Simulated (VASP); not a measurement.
# TaN (R-3m) in VASP: single point with PBEsol

Aim: the single point of TaN with PBEsol.

All numbers are computed with VASP 6.6.1; they aren't measurements. Logs are shortened: lines on timing, memory, paths and dates and some standing lists are left out, and cuts for length are marked.

## Step 1: The cell of the first run

It takes space group R-3m (No. 166, trigonal). Conventional cell: a = 3.051 Å, b = 3.051 Å, c = 7.699 Å, α = 90.00°, β = 90.00°, γ = 120.00°. Ta (site symmetry -3m) has 6 N at 2.18 Å within 2.9 Å. Within 2.9 Å of N (site symmetry -3m) lie 6 Ta at 2.18 Å.

## Step 2: Single point, PBEsol (equal xy, yz and zx shear strains of +2 %)

File INCAR:

```
SYSTEM = TaN
  PREC = Accurate
  ENCUT = 600
  EDIFF = 1E-6
  ISMEAR = -1
  SIGMA = 0.02
  LREAL = .FALSE.
  LASPH = .TRUE.
  NELM = 120
  ALGO = Normal
  ISIF = 2
  LWAVE = .FALSE.
  LCHARG = .FALSE.
  GGA = PS
  NBANDS = 15
  GGA_COMPAT = .FALSE.
```

File KPOINTS:

```
regular mesh
0
G
  9 9 9
  0 0 0
```

File POSCAR:

```
TaN
1.0
    0.0435800000      2.2007900000      2.2007900000
    2.2007900000      0.0435800000      2.2007900000
    2.2007900000      2.2007900000      0.0435800000
Ta N
1 1
Direct
    0.5000000000      0.5000000000      0.5000000000
    0.0000000000      0.0000000000      0.0000000000
```

Potentials or basis: VASP PAW PBE potentials, release 64 (Ta_pv, N).

On the command line:

```sh
$ cat potpaw_PBE.64/Ta_pv/POTCAR potpaw_PBE.64/N/POTCAR > POTCAR
$ mpirun -np 1 vasp_std > vasp.out
```

OUTCAR:

```text
SYSTEM = TaN
   PREC = Accurate
   ENCUT = 600
   EDIFF = 1E-6
   ISMEAR = -1
   LREAL = .FALSE.
   LASPH = .TRUE.
   NELM = 120
   ISIF = 2
   GGA = PS

 ion  position               nearest neighbor table
   1  0.500  0.500  0.500-   2 2.18   2 2.18   2 2.18   2 2.18   2 2.18   2 2.18
   2  0.000  0.000  0.000-   1 2.18   1 2.18   1 2.18   1 2.18   1 2.18   1 2.18

  LATTYP: Found a trigonal (rhomboedric) cell.
 ALAT       =     3.1126921571
 COS(alpha) =     0.5197000882

  Lattice vectors:

 A1 = (   0.0435800000,   2.2007900000,   2.2007900000)
 A2 = (   2.2007900000,   0.0435800000,   2.2007900000)
 A3 = (   2.2007900000,   2.2007900000,   0.0435800000)

Analysis of symmetry for initial positions (statically):
=====================================================================
 Subroutine PRICEL returns:
 Original cell was already a primitive cell.

 Routine SETGRP: Setting up the symmetry group for a
 trigonal (rhombohedral) supercell.

 Subroutine GETGRP returns: Found 12 space group operations
 (whereof 12 operations were pure point group operations)
 out of a pool of 12 trial point group operations.

The static configuration has the point symmetry D_3d.

Analysis of symmetry for dynamics (positions and initial velocities):
=====================================================================
 Subroutine PRICEL returns:
 Original cell was already a primitive cell.

 Routine SETGRP: Setting up the symmetry group for a
 trigonal (rhombohedral) supercell.

 Subroutine GETGRP returns: Found 12 space group operations
 (whereof 12 operations were pure point group operations)
 out of a pool of 12 trial point group operations.

The dynamic configuration has the point symmetry D_3d.

 Subroutine INISYM returns: Found 12 space group operations
 (whereof 12 operations are pure point group operations),
 and found     1 'primitive' translations

----------------------------------------------------------------------------------------

                                     Primitive cell

  volume of cell :      20.6858

  direct lattice vectors                    reciprocal lattice vectors
     0.043580000  2.200790000  2.200790000    -0.234053227  0.229508504  0.229508504
     2.200790000  0.043580000  2.200790000     0.229508504 -0.234053227  0.229508504
     2.200790000  2.200790000  0.043580000     0.229508504  0.229508504 -0.234053227

  length of vectors
     3.112692157  3.112692157  3.112692157     0.400161492  0.400161492  0.400161492

  position of ions in fractional coordinates (direct lattice)
     0.500000000  0.500000000  0.500000000
     0.000000000  0.000000000  0.000000000

  ion indices of the primitive-cell ions
   primitive index   ion index
                 1           1
                 2           2

----------------------------------------------------------------------------------------

 KPOINTS: regular mesh

Automatic generation of k-mesh.
 Grid dimensions read from file:
 generate k-points for:    9    9    9

 Generating k-lattice:

  Cartesian coordinates                     Fractional coordinates (reciprocal lattice)
    -0.026005914  0.025500945  0.025500945     0.111111111  0.000000000 -0.000000000
     0.025500945 -0.026005914  0.025500945     0.000000000  0.111111111 -0.000000000
     0.025500945  0.025500945 -0.026005914     0.000000000  0.000000000  0.111111111

  Length of vectors
     0.044462388  0.044462388  0.044462388

  Shift w.r.t. Gamma in fractional coordinates (k-lattice)
     0.000000000  0.000000000  0.000000000

 Subroutine IBZKPT returns following result:
 ===========================================

 Found     85 irreducible k-points:

 Following reciprocal coordinates:
            Coordinates               Weight
  0.000000  0.000000  0.000000      1.000000
  0.111111  0.000000  0.000000      6.000000
  0.222222  0.000000  0.000000      6.000000
  0.333333  0.000000  0.000000      6.000000
  0.444444  0.000000  0.000000      6.000000
  0.111111  0.111111 -0.000000      6.000000
[... 16 lines left out ...]
 -0.333333  0.333333  0.000000      6.000000
  0.444444  0.444444 -0.000000      6.000000
 [... further k-points ...]
   k-points           NKPTS =     85   k-points in BZ     NKDIM =     85   number of bands    NBANDS=     15
   number of dos      NEDOS =    301   number of ions     NIONS =      2
   total plane-waves  NPLWV =  21952
   dimension x,y,z NGX =    28 NGY =   28 NGZ =   28
   dimension x,y,z NGXF=    56 NGYF=   56 NGZF=   56
   ions per type =               1   1
   NGX,Y,Z   is equivalent  to a cutoff of  14.95, 14.95, 14.95 a.u.
   NGXF,Y,Z  is equivalent  to a cutoff of  29.91, 29.91, 29.91 a.u.
 SYSTEM =  TaN
   PREC   = accura    normal or accurate (medium, high low for compatibility)
   ISTART =      0    job   : 0-new  1-cont  2-samecut
   ICHARG =      2    charge: 1-file 2-atom 10-const
   ISPIN  =      1    spin polarized calculation?
   LNONCOLLINEAR =      F non collinear calculations
   LSORBIT =      F    spin-orbit coupling
   LASPH  =      T    aspherical Exc in radial PAW
   ENCUT  =  600.0 eV  44.10 Ry    6.64 a.u.   6.22  6.22  6.22*2*pi/ulx,y,z
   NELM   =    120;   NELMIN=  2; NELMDL= -5     # of ELM steps
   EDIFF  = 0.1E-05   stopping-criterion for ELM
   LREAL  =      F    real-space projection
   EDIFFG = 0.1E-04   stopping-criterion for IOM
   NSW    =      0    number of steps for IOM
   IBRION =     -1    ionic relax: 0-MD 1-quasi-New 2-CG
   NFREE  =      0    steps in history (QN), initial steepest desc. (CG)
   ISIF   =      2    stress and relaxation
   ISYM   =      2    0-nonsym 1-usesym 2-fastsym
   POTIM  = 0.5000    time-step for ionic-motion
   TEBEG  =    0.0;   TEEND  =   0.0 temperature during run
   PSTRESS=    0.0 pullay stress
   NELECT =      16.0000    total number of electrons
   NUPDOWN=      -1.0000    fix difference up-down
   EMIN   =  10.00;   EMAX   =-10.00  energy-range for DOS
   EFERMI =   0.00;   METHOD = LEGACY
   ISMEAR =    -1;   SIGMA  =   0.02  broadening in eV -4-tet -1-fermi 0-gaus
   EFERMI_NEDOS =   21; number of points for ismear=-14 and -15
   IALGO  =     38    algorithm
   IMIX   =      4    mixing-type and parameters
     AMIX     =   0.40;   BMIX     =  1.00
     AMIX_MAG =   1.60;   BMIX_MAG =  1.00
  volume/ion in A,a.u.               =      10.34        69.80
  Fermi-wavevector in a.u.,A,eV,Ry     =   1.502764  2.839812 30.726026  2.258299
  Thomas-Fermi vector in A             =   2.613962
   LORBIT       =      0    0 simple, 1 ext, 2 COOP (PROOUT), +10 PAW based schemes
   GGA     = PS    functional components
   LHFCALC =     F    Hartree Fock is set to
   AEXX    =    0.0000 exact exchange contribution
   IVDW    =     0    specifies the selected vdW correction
   LEPSILON=     F    determine dielectric tensor
   LRPA    =     F    only Hartree local field effects (RPA)
 non-spin polarized calculation
  energy-cutoff  :      600.00
  volume of cell :       20.69
 maximum number of plane-waves:       700
 NGX is ok and might be reduce to    28

 number of electron      16.0000001 magnetization

 Free energy of the ion-electron system (eV)
  ---------------------------------------------------
  ext. energy  EPLUGINS =         0.00000000
  ---------------------------------------------------
  free energy    TOTEN  =       -23.20595091 eV

  energy without entropy =      -23.20494691  energy(sigma->0) =      -23.20544891

 E-fermi :   9.5557     XC(G=0): -13.7418

 val. band max:        9.5543418636   @ k =  -0.1111   0.4444   0.1111
 cond. band min:       9.6072284695   @ k =  -0.4444   0.2222   0.1111
 fundamental gap:      0.0528866059
 Fermi energy:         9.5557161032

 k-point     1 :       0.0000    0.0000    0.0000
  band No.  band energies     occupation
      1     -26.0038      2.00000
      2     -25.9351      2.00000
      3     -25.9351      2.00000
      4      -9.3473      2.00000
      5       5.6994      2.00000
      6       5.8790      2.00000
      7       5.8790      2.00000
      8       7.1496      2.00000
      9       7.6387      2.00000
     10       7.6387      2.00000
     11       9.7398      0.00020
     12       9.7398      0.00020
     13      11.5002      0.00000
     14      19.0909      0.00000
     15      22.1217      0.00000

 k-point     2 :       0.1111    0.0000    0.0000
  band No.  band energies     occupation
      1     -26.0707      2.00000
      2     -26.0017      2.00000
      3     -25.9483      2.00000
      4      -9.0296      2.00000
      5       4.5372      2.00000
      6       4.7612      2.00000
      7       4.9707      2.00000
      8       7.6375      2.00000
      9       8.0682      2.00000
     10       8.0861      2.00000
     11      10.9107      0.00000
     12      10.9141      0.00000
     13      12.3588      0.00000
     14      20.0632      0.00000
     15      22.1211      0.00000

 k-point     3 :       0.2222    0.0000    0.0000
  band No.  band energies     occupation
      1     -26.3672      2.00000
      2     -26.0303      2.00000
      3     -25.9812      2.00000
      4      -8.1853      2.00000
      5       2.4314      2.00000
      6       3.3642      2.00000
      7       3.6202      2.00000
      8       8.6494      2.00000
      9       8.7251      2.00000
     10       9.1136      2.00000
     11      13.1752      0.00000
     12      13.1987      0.00000
     13      14.0123      0.00000
     14      22.0693      0.00000
     15      22.1636      0.00000

 k-point     4 :       0.3333    0.0000    0.0000
  band No.  band energies     occupation
      1     -26.6897      2.00000
      2     -26.0578      2.00000
      3     -26.0184      2.00000
      4      -7.0970      2.00000
      5       0.5181      2.00000
      6       2.3123      2.00000
      7       2.5991      2.00000
      8       9.7087      0.00095
      9      10.1327      0.00000
     10      10.5577      0.00000
     11      14.9654      0.00000
     12      15.5017      0.00000
     13      15.5755      0.00000
     14      21.9702      0.00000
     15      22.3258      0.00000
[... 307 lines left out ...]
 k-point    22 :      -0.4444    0.3333    0.0000
  band No.  band energies     occupation
      1     -26.6752      2.00000
      2     -26.4033      2.00000
      3     -26.2311      2.00000
      4      -7.4520      2.00000
      5       1.9640      2.00000
      6       2.7972      2.00000
      7       3.4574      2.00000
      8       7.0727      2.00000
      9      12.3147      0.00000
     10      12.6383      0.00000
     11      14.3967      0.00000
     12      14.9178      0.00000
     13      18.0204      0.00000
     14      19.9463      0.00000
     15      22.1391      0.00000

 k-point    23 :      -0.3333    0.3333    0.0000
  band No.  band energies     occupation
      1     -26.5900      2.00000
      2     -26.5352      2.00000
      3     -26.1716      2.00000
      4      -7.0402      2.00000
      5       1.0082      2.00000
      6       2.6525      2.00000
      7       2.7671      2.00000
      8       8.9638      2.00000
      9      11.5464      0.00000
     10      11.6282      0.00000
     11      14.0498      0.00000
     12      16.4258      0.00000
     13      19.5204      0.00000
     14      21.2492      0.00000
     15      21.2824      0.00000

 k-point    24 :       0.4444    0.4444   -0.0000
  band No.  band energies     occupation
      1     -26.7506      2.00000
      2     -26.2956      2.00000
      3     -26.2347      2.00000
      4      -8.0140      2.00000
      5       2.7397      2.00000
      6       4.0727      2.00000
      7       4.8919      2.00000
      8       5.0572      2.00000
      9      11.7787      0.00000
     10      13.3154      0.00000
     11      13.3895      0.00000
     12      14.3873      0.00000
     13      17.1295      0.00000
     14      19.0955      0.00000
     15      22.1378      0.00000

 [... further k-points ...]
[... 5 lines left out ...]
  --------------------------------------------------------------------------------------
  -------------------------------------------------------------------------------------
  Total        0.7102292      0.7102292      0.7102292     -0.1494020     -0.1494020     -0.1494020
  in kB       55.0093962     55.0093962     55.0093962    -11.5716365    -11.5716365    -11.5716365
  external PRESSURE =      55.0093962 kB  Pullay stress =       0.0000000 kB

 VOLUME and BASIS-vectors are now :
 -----------------------------------------------------------------------------
  energy-cutoff  :      600.00
  volume of cell :       20.69
      direct lattice vectors                 reciprocal lattice vectors
     0.043580000  2.200790000  2.200790000    -0.234053227  0.229508504  0.229508504
     2.200790000  0.043580000  2.200790000     0.229508504 -0.234053227  0.229508504
     2.200790000  2.200790000  0.043580000     0.229508504  0.229508504 -0.234053227

 POSITION                                       TOTAL-FORCE (eV/Angst)
 -----------------------------------------------------------------------------------
      2.22258      2.22258      2.22258         0.000000      0.000000      0.000000
      0.00000      0.00000      0.00000        -0.000000     -0.000000     -0.000000
 -----------------------------------------------------------------------------------
    total drift:                                0.000000      0.000000      0.000000

  FREE ENERGIE OF THE ION-ELECTRON SYSTEM (eV)
  ---------------------------------------------------
  free  energy   TOTEN  =       -23.2059509102 eV

  energy  without entropy=      -23.2049469069  energy(sigma->0) =      -23.20544891
```

Run time: 40 s. Hardware: 1 thread of AMD EPYC 7R32 (Zen 2), shared host; peak memory 0.15 GiB.

What came out:

| Property | Result |
| --- | --- |
| Free energy | -23.2060 eV |
| Pressure | 5.5 GPa |
| Band gap on the k mesh | zero (bands 8 and 9 overlap by 3.59 eV) |

Levels at points of the mesh, in eV from the Fermi level:
| k point | band 5 | band 6 | band 7 | band 8 | band 9 | band 10 | band 11 | band 12 |
| --- | --- | --- | --- | --- | --- | --- | --- | --- |
| (0.00, 0.00, 0.00) | -3.86 | -3.68 | -3.68 | -2.41 | -1.92 | -1.92 | 0.18 | 0.18 |

Caveat: the cell differs from its parent crystal (equal xy, yz and zx shear strains of +2 %); the cell stands under pressure; the PAW data sets were made with another functional, which shifts forces and pressure a little; spin-orbit coupling is left out, which moves the levels of the heavy elements.

The gap in the log of VASP goes by the Fermi energy; the results here count the filled bands.